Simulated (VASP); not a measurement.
# La3N (P6/mmm) in VASP: a series of runs

La3N is run at these levels: PBE; tasks: relaxation of cell and atoms, single point.

All numbers are computed with VASP 6.6.1; they aren't measurements. Logs are shortened: lines on timing, memory, paths and dates and some standing lists are left out, and cuts for length are marked.

**1. The cell of the first run**

Symmetry: P6/mmm, No. 191, hexagonal system. The conventional cell has a = 5.023 Å, b = 5.023 Å, c = 4.739 Å, α = 90.00°, β = 90.00°, γ = 120.00°. La (site symmetry -6m2) has 9 La at 2.90 to 3.74 Å and 3 N at 2.90 Å within 3.8 Å. Within 3.1 Å of La (site symmetry 6/mmm) lie 2 N at 2.37 Å. Within 3.1 Å of N (site symmetry 6/mmm) lie 8 La at 2.37 to 2.90 Å.

The cell was generated, and may not be a known phase.

**2. Relaxation of cell and atoms, PBE**

The input, INCAR:

```
PREC = Accurate ; ENCUT = 600
EDIFF = 1E-6 ; ISMEAR = 0
SIGMA = 0.1 ; LREAL = F
LASPH = T ; NELM = 60
ALGO = Normal ; ISIF = 3
LWAVE = F ; LCHARG = F
GGA = PE ; IBRION = 2
NSW = 90 ; EDIFFG = -0.04
```

The input, KPOINTS:

```
Automatic mesh
0
Gamma
  6 6 4
```

The input, POSCAR:

```
La3N
1.0
    5.0231688100      0.0000000000      0.0000000000
   -2.5115844000      4.3501917900      0.0000000000
    0.0000000000      0.0000000000      4.7386894500
La N
3 1
Direct
    0.3333333300      0.6666666700      0.5000000000
    0.6666666700      0.3333333300      0.5000000000
    0.0000000000      0.0000000000      0.0000000000
    0.0000000000      0.0000000000      0.5000000000
```

Potentials or basis: VASP PAW PBE potentials, release 64 (La, N).

Command:

```bash
$ cat potpaw_PBE.64/La/POTCAR potpaw_PBE.64/N/POTCAR > POTCAR
$ mpirun -np 1 vasp_std > vasp.out
```

OUTCAR:

```text
PREC = Accurate
   ENCUT = 600
   EDIFF = 1E-6
   ISMEAR = 0
   LREAL = F
   LASPH = T
   NELM = 60
   ISIF = 3
   GGA = PE
   IBRION = 2
   NSW = 90
   EDIFFG = -0.04

 ion  position               nearest neighbor table
   1  0.333  0.667  0.500-   2 2.90   2 2.90   2 2.90
   2  0.667  0.333  0.500-   1 2.90   1 2.90   1 2.90
   3  0.000  0.000  0.000-   4 2.37   4 2.37
   4  0.000  0.000  0.500-   3 2.37   3 2.37

  LATTYP: Found a hexagonal cell.
 ALAT       =     5.0231688100
 C/A-ratio  =     0.9433665539

  Lattice vectors:

 A1 = (   5.0231688100,   0.0000000000,   0.0000000000)
 A2 = (  -2.5115844000,   4.3501917900,   0.0000000000)
 A3 = (   0.0000000000,   0.0000000000,   4.7386894500)

Analysis of symmetry for initial positions (statically):
=====================================================================
 Subroutine PRICEL returns:
 Original cell was already a primitive cell.

 Routine SETGRP: Setting up the symmetry group for a
 hexagonal supercell.

 Subroutine GETGRP returns: Found 24 space group operations
 (whereof 24 operations were pure point group operations)
 out of a pool of 24 trial point group operations.

The static configuration has the point symmetry D_6h.

Analysis of symmetry for dynamics (positions and initial velocities):
=====================================================================
 Subroutine PRICEL returns:
 Original cell was already a primitive cell.

 Routine SETGRP: Setting up the symmetry group for a
 hexagonal supercell.

 Subroutine GETGRP returns: Found 24 space group operations
 (whereof 24 operations were pure point group operations)
 out of a pool of 24 trial point group operations.

The dynamic configuration has the point symmetry D_6h.

 Subroutine INISYM returns: Found 24 space group operations
 (whereof 24 operations are pure point group operations),
 and found     1 'primitive' translations

----------------------------------------------------------------------------------------

                                     Primitive cell

  volume of cell :     103.5486

  direct lattice vectors                    reciprocal lattice vectors
     5.023168810  0.000000000  0.000000000     0.199077522  0.114937461  0.000000000
    -2.511584400  4.350191790  0.000000000     0.000000000  0.229874922  0.000000000
     0.000000000  0.000000000  4.738689450     0.000000000  0.000000000  0.211028811

  length of vectors
     5.023168810  5.023168801  4.738689450     0.229874922  0.229874922  0.211028811

  position of ions in fractional coordinates (direct lattice)
     0.333333330  0.666666670  0.500000000
     0.666666670  0.333333330  0.500000000
     0.000000000  0.000000000  0.000000000
     0.000000000  0.000000000  0.500000000

  ion indices of the primitive-cell ions
   primitive index   ion index
                 1           1
                 2           2
                 3           3
                 4           4

----------------------------------------------------------------------------------------

 KPOINTS: Automatic mesh

Automatic generation of k-mesh.
 Grid dimensions read from file:
 generate k-points for:    6    6    4

 Generating k-lattice:

  Cartesian coordinates                     Fractional coordinates (reciprocal lattice)
     0.033179587  0.019156243  0.000000000     0.166666667  0.000000000  0.000000000
     0.000000000  0.038312487  0.000000000     0.000000000  0.166666667  0.000000000
     0.000000000  0.000000000  0.052757203     0.000000000  0.000000000  0.250000000

  Length of vectors
     0.038312487  0.038312487  0.052757203

  Shift w.r.t. Gamma in fractional coordinates (k-lattice)
     0.000000000  0.000000000  0.000000000

 Subroutine IBZKPT returns following result:
 ===========================================

 Found     21 irreducible k-points:

 Following reciprocal coordinates:
            Coordinates               Weight
  0.000000  0.000000  0.000000      1.000000
  0.166667  0.000000  0.000000      6.000000
  0.333333 -0.000000  0.000000      6.000000
  0.500000  0.000000  0.000000      3.000000
  0.166667  0.166667  0.000000      6.000000
  0.333333  0.166667  0.000000     12.000000
[... 13 lines left out ...]
  0.333333  0.166667  0.500000     12.000000
  0.333333  0.333333  0.500000      2.000000
   k-points           NKPTS =     21   k-points in BZ     NKDIM =     21   number of bands    NBANDS=     23
   number of dos      NEDOS =    301   number of ions     NIONS =      4
   total plane-waves  NPLWV =  64000
   dimension x,y,z NGX =    40 NGY =   40 NGZ =   40
   dimension x,y,z NGXF=    80 NGYF=   80 NGZF=   80
   ions per type =               3   1
   NGX,Y,Z   is equivalent  to a cutoff of  13.24, 13.24, 14.03 a.u.
   NGXF,Y,Z  is equivalent  to a cutoff of  26.48, 26.48, 28.07 a.u.
 SYSTEM =  unknown system
   PREC   = accura    normal or accurate (medium, high low for compatibility)
   ISTART =      0    job   : 0-new  1-cont  2-samecut
   ICHARG =      2    charge: 1-file 2-atom 10-const
   ISPIN  =      1    spin polarized calculation?
   LNONCOLLINEAR =      F non collinear calculations
   LSORBIT =      F    spin-orbit coupling
   LASPH  =      T    aspherical Exc in radial PAW
   ENCUT  =  600.0 eV  44.10 Ry    6.64 a.u.  10.03 10.03  9.46*2*pi/ulx,y,z
   NELM   =     60;   NELMIN=  2; NELMDL= -5     # of ELM steps
   EDIFF  = 0.1E-05   stopping-criterion for ELM
   LREAL  =      F    real-space projection
   EDIFFG = -.4E-01   stopping-criterion for IOM
   NSW    =     90    number of steps for IOM
   IBRION =      2    ionic relax: 0-MD 1-quasi-New 2-CG
   NFREE  =      1    steps in history (QN), initial steepest desc. (CG)
   ISIF   =      3    stress and relaxation
   ISYM   =      2    0-nonsym 1-usesym 2-fastsym
   POTIM  = 0.5000    time-step for ionic-motion
   TEBEG  =    0.0;   TEEND  =   0.0 temperature during run
   PSTRESS=    0.0 pullay stress
   NELECT =      38.0000    total number of electrons
   NUPDOWN=      -1.0000    fix difference up-down
   EMIN   =  10.00;   EMAX   =-10.00  energy-range for DOS
   EFERMI =   0.00;   METHOD = LEGACY
   ISMEAR =     0;   SIGMA  =   0.10  broadening in eV -4-tet -1-fermi 0-gaus
   EFERMI_NEDOS =   21; number of points for ismear=-14 and -15
   IALGO  =     38    algorithm
   IMIX   =      4    mixing-type and parameters
     AMIX     =   0.40;   BMIX     =  1.00
     AMIX_MAG =   1.60;   BMIX_MAG =  1.00
  volume/ion in A,a.u.               =      25.89       174.70
  Fermi-wavevector in a.u.,A,eV,Ry     =   1.172073  2.214896 18.691064  1.373754
  Thomas-Fermi vector in A             =   2.308507
   LORBIT       =      0    0 simple, 1 ext, 2 COOP (PROOUT), +10 PAW based schemes
   GGA     = PE    functional components
   LHFCALC =     F    Hartree Fock is set to
   AEXX    =    0.0000 exact exchange contribution
   IVDW    =     0    specifies the selected vdW correction
   LEPSILON=     F    determine dielectric tensor
   LRPA    =     F    only Hartree local field effects (RPA)
 conjugate gradient relaxation of ions
 non-spin polarized calculation
 Gauss-broadening in eV      SIGMA  =   0.10
  energy-cutoff  :      600.00
  volume of cell :      103.55
 maximum number of plane-waves:      3486
   NGX = 21   NGY = 21   NGZ = 19

--------------------------------------- Ionic step        1  -------------------------------------------

 number of electron      37.9999998 magnetization

 Free energy of the ion-electron system (eV)
  ---------------------------------------------------
  ext. energy  EPLUGINS =         0.00000000
  ---------------------------------------------------
  free energy    TOTEN  =       -23.48779637 eV

  energy without entropy =      -23.47120494  energy(sigma->0) =      -23.47950065

 E-fermi :   8.8363     XC(G=0): -10.1717

 val. band max:        8.8246359871   @ k =   0.0000   0.0000   0.0000
 cond. band min:       8.8367799048   @ k =   0.3333   0.1667   0.5000
 fundamental gap:      0.0121439177
 Fermi energy:         8.8363276388

 k-point     1 :       0.0000    0.0000    0.0000
  band No.  band energies     occupation
      1     -24.4100      2.00000
      2     -23.1310      2.00000
      3     -23.0358      2.00000
      4      -9.2510      2.00000
      5      -9.2510      2.00000
      6      -8.1533      2.00000
[... 15 lines left out ...]
     22       9.7084      0.00000
     23       9.7111      0.00000
[... 578 lines left out ...]
 POSITION                                       TOTAL-FORCE (eV/Angst)
 -----------------------------------------------------------------------------------
     -0.00000      2.97963      2.50980         0.000000     -0.000000     -0.000000
      2.58044      1.48982      2.50980        -0.000000      0.000000      0.000000
      5.16088      0.00000      0.00000         0.000000     -0.000000      0.000000
      5.16088      0.00000      2.50980         0.000000     -0.000000      0.000000
 -----------------------------------------------------------------------------------
    total drift:                                0.000000      0.000000     -0.000000

  FREE ENERGIE OF THE ION-ELECTRON SYSTEM (eV)
  ---------------------------------------------------
  free  energy   TOTEN  =       -23.5484886272 eV

  energy  without entropy=      -23.5274602929  energy(sigma->0) =      -23.53797446

--------------------------------------- Ionic step        3  -------------------------------------------

 number of electron      38.0000001 magnetization

 Free energy of the ion-electron system (eV)
  ---------------------------------------------------
  ext. energy  EPLUGINS =         0.00000000
  ---------------------------------------------------
  free energy    TOTEN  =       -23.60247688 eV

  energy without entropy =      -23.58350992  energy(sigma->0) =      -23.59299340

 E-fermi :   8.1596     XC(G=0):  -9.8918

 val. band max:        8.1571552725   @ k =   0.3333   0.1667   0.5000
 cond. band min:       8.1678449806   @ k =   0.0000   0.0000   0.0000
 fundamental gap:      0.0106897081
 Fermi energy:         8.1595912372

 k-point     1 :       0.0000    0.0000    0.0000
  band No.  band energies     occupation
      1     -25.0876      2.00000
      2     -23.9910      2.00000
      3     -23.9779      2.00000
      4      -9.8430      2.00000
      5      -9.8430      2.00000
      6      -8.8018      2.00000
[... 15 lines left out ...]
     22       9.0470      0.00000
     23       9.0470      0.00000
[... 540 lines left out ...]
 POSITION                                       TOTAL-FORCE (eV/Angst)
 -----------------------------------------------------------------------------------
     -0.00000      2.94605      2.45048         0.000000     -0.000000     -0.000000
      2.55136      1.47303      2.45048        -0.000000      0.000000      0.000000
     -2.55136      4.41908      4.90096        -0.000000     -0.000000      0.000000
     -2.55136      4.41908      2.45048        -0.000000     -0.000000      0.000000
 -----------------------------------------------------------------------------------
    total drift:                                0.000000      0.000000      0.000000

  FREE ENERGIE OF THE ION-ELECTRON SYSTEM (eV)
  ---------------------------------------------------
  free  energy   TOTEN  =       -23.6024768834 eV

  energy  without entropy=      -23.5835099198  energy(sigma->0) =      -23.59299340

 reached required accuracy - stopping structural energy minimisation
```

Wall time 7.4 min (1 thread of Intel Xeon 8259CL, shared host); peak memory 0.29 GiB.

What came out:

| Item | Value |
| --- | --- |
| Free energy | -23.6025 eV |
| Relaxed volume | 27.63 Å³/atom |
| Relaxed cell | a = 5.103 Å, b = 5.103 Å, c = 4.901 Å, α = 90.00°, β = 90.00°, γ = 120.00° |
| Space group after relaxing (to 0.1 Å) | P6/mmm (No. 191) |
| Energy gained by relaxing | 28.7 meV/atom |
| Ionic steps | 3 |
| Pressure after relaxing | 0.0 GPa |
| Band gap on the k mesh | zero (bands 19 and 20 overlap by 0.77 eV) |

The path:
```tsv
step	energy change (eV)	largest force (eV/Å)	pressure (GPa)	volume (Å³)
1	0.0000	0.0000	4.88	103.55
2	-0.0607	0.0000	-2.76	115.78
3	-0.1147	0.0000	-0.03	110.51
```

Final structure:
```xyz
4
Lattice="5.1027 0.0000 0.0000 -2.5514 4.4191 0.0000 0.0000 0.0000 4.9010" Properties=species:S:1:pos:R:3 pbc="T T T"
La    0.0000    2.9461    2.4505
La    2.5514    1.4730    2.4505
La   -2.5514    4.4191    4.9010
N    -2.5514    4.4191    2.4505
```

Levels at points of the mesh, in eV from the Fermi level:
```csv
k point,band 15,band 16,band 17,band 18,band 19,band 20,band 21,band 22,band 23
"(0.00, 0.00, 0.00)",-2.83,-2.46,-0.87,0.01,0.01,0.47,0.47,0.89,0.89
"(0.50, 0.00, 0.00)",-2.85,-1.10,-1.01,-0.95,-0.46,-0.38,0.77,0.84,1.30
"(0.00, 0.00, 0.50)",-3.28,-3.27,-1.21,-1.21,-0.52,0.88,1.55,1.55,1.57
"(0.50, 0.00, 0.50)",-3.42,-3.35,-0.69,-0.67,-0.29,1.16,1.30,1.39,1.44
```

Caveat: spin-orbit coupling is left out, which moves the levels of the heavy elements.

**3. Single point, PBE**

This run uses another cell than the first one, of 27.55 Å³/atom.

The input, INCAR:

```
SYSTEM = La3N
ALGO = Normal
EDIFF = 1E-7
ENCUT = 520
GGA = PE
ISIF = 2
ISMEAR = 0
LASPH = .TRUE.
LCHARG = .FALSE.
LREAL = .FALSE.
LWAVE = .FALSE.
NBANDS = 27
NELM = 60
PREC = Accurate
SIGMA = 0.1
```

The input, KPOINTS:

```
k-points
0
G
  12 12 10
  0 0 0
```

The input, POSCAR:

```
La3N
1.0
    5.0863865931      0.0000000000      0.0000000000
   -2.5431932965      4.4049400031      0.0000000000
    0.0000000000      0.0000000000      4.9182491678
La N
3 1
Direct
    0.3333333333      0.6666666667      0.5000000000
    0.6666666667      0.3333333333      0.5000000000
    0.0000000000      0.0000000000      0.0000000000
    0.0000000000      0.0000000000      0.5000000000
```

Potentials or basis: VASP PAW PBE potentials, release 64 (La, N).

Command:

```bash
$ cat potpaw_PBE.64/La/POTCAR potpaw_PBE.64/N/POTCAR > POTCAR
$ mpirun -np 1 vasp_std > vasp.out
```

Wall time 15 min (1 thread of Intel Xeon 8259CL, shared host); peak memory 0.48 GiB.

The run converged. Its results:

- Free energy: -23.6205 eV
- Pressure: -0.1 GPa
- Band gap on the k mesh: zero (bands 19 and 20 overlap by 0.83 eV)

Levels at points of the mesh, in eV from the Fermi level:
```tsv
k point	band 15	band 16	band 17	band 18	band 19	band 20	band 21	band 22	band 23	band 24
(0.00, 0.00, 0.00)	-2.83	-2.45	-0.89	0.00	0.00	0.47	0.47	0.89	0.89	0.90
(0.50, 0.00, 0.00)	-2.85	-1.15	-1.01	-0.97	-0.44	-0.37	0.77	0.85	1.30	1.36
(0.00, 0.00, 0.50)	-3.27	-3.26	-1.20	-1.20	-0.52	0.90	1.32	1.55	1.55	1.56
(0.50, 0.00, 0.50)	-3.43	-3.34	-0.67	-0.66	-0.29	1.18	1.28	1.38	1.44	1.46
```

Caveat: spin-orbit coupling is left out, which moves the levels of the heavy elements.
